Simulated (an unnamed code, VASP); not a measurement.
# One calculation of ZrNb2N4, two programs

```xyz
7
Lattice="5.4283 0.0000 0.0000 0.0000 3.2042 0.0000 -1.7523 0.0000 5.3767" Properties=species:S:1:pos:R:3 pbc="T T T"
Zr    0.0000    0.0000    0.0000
Nb    1.8380    0.0000    2.6883
Nb   -0.8762    1.6021    2.6883
N     0.0195    0.0000    3.7194
N     2.8916    1.6021    3.8804
N     3.6565    0.0000    1.6573
N     0.7844    1.6021    1.4963
```

Change from the starting cell: species swapped into the LiMn2O4 type (P2/m, No. 10).

Alike in both runs: task relaxation of cell and atoms; functional PBE; k mesh 3 × 4 × 2; occupations gaussian, width 0.15 eV; no spin polarisation.

```csv
,VASP,unnamed code
version,VASP 6.6.1,unnamed code
potentials or method,"VASP PAW PBE potentials, release 64 (Zr_sv, Nb_sv, N), cutoff 600 eV","scalar-relativistic, plane waves, PAW"
valence electrons in the cell,58,58
```

The unnamed code gave:

* gap on the k mesh at the Fermi level, each at its own relaxed structure (eV): none
* relaxed volume (Å³/atom): 12.36
* relaxed length of the cell vector where the two differ most (Å): 5.266

**Question.** Which values does VASP return?

**Answer.** gap on the k mesh at the Fermi level, each at its own relaxed structure (eV): none; relaxed volume (Å³/atom): 12.31; relaxed length of the cell vector where the two differ most (Å): 5.251.

A gap of «none» marks a metal or a gap that the smearing closes.

The k mesh is coarse, so the values compare programs but aren't converged.

How long it took:

- unnamed code: 32 s of wall time on 1 thread of an Intel Xeon at 2.5 GHz (Skylake/Cascade Lake), started by `dft run input.yaml --threads 1 --pin off --max-ram 2560MiB --backend cpu --events-out ev --progress --plain --runs-dir out`.

Each time is that of a single run on a host shared with other jobs, which can slow it. The unnamed code's time covers its whole relaxation, of 6 steps. The unnamed code was a development build.
